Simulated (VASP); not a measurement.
Runs of VASP 6.6.1 on SnO. The structure is that of space group P4/nmm (No. 129), or close to it. The cells are those of the table. 

```csv
cell,gap on the mesh (eV),pressure (GPa),largest force (eV/Å)
"a = 3.702, b = 3.702, c = 5.218 Å, 4 atoms",none,(b),1.25
"a = 3.825, b = 3.825, c = 5.074 Å, 4 atoms",none,(a),1.23
"a = 3.855, b = 3.855, c = 4.812 Å, 4 atoms",0.04,-3.2,0.42
"a = 3.778, b = 3.778, c = 5.011 Å, 4 atoms",none,-2.6,0.77
```

Alike in all rows: task single point; level PBEsol; potentials or basis VASP PAW PBE potentials, release 64 (Sn_d, O); no spin polarisation; k mesh 12 × 12 × 10; cutoff (eV) 520; smearing gaussian 0.15 eV.

Problem. Estimate the missing entries.

Solution. (a) -5.6; (b) -2.0.

Caveats: semilocal functionals underestimate gaps, and a narrow one can read as zero; the PAW data sets were made with another functional, which shifts forces and pressure a little; spin-orbit coupling is left out, which moves the levels of the heavy elements; the cell stands under tension (at least some runs); the stress differs along the axes, from -9 to 1 GPa (at least some runs); the smearing spreads over this small gap (at least some runs).

A k mesh can miss the band edges, and the runs leave out spin-orbit coupling on Sn.

A gap of «none» marks levels without a gap at the run's occupations.

Cost: 4 timed runs behind this (PBEsol single point; inputs of 4 atoms) took 3 to 4.2 min of wall time each, on one MPI rank of virtual AMD Turin. Launch command: `mpirun -np 1 vasp_std > vasp.out`. The hosts were shared with other jobs.
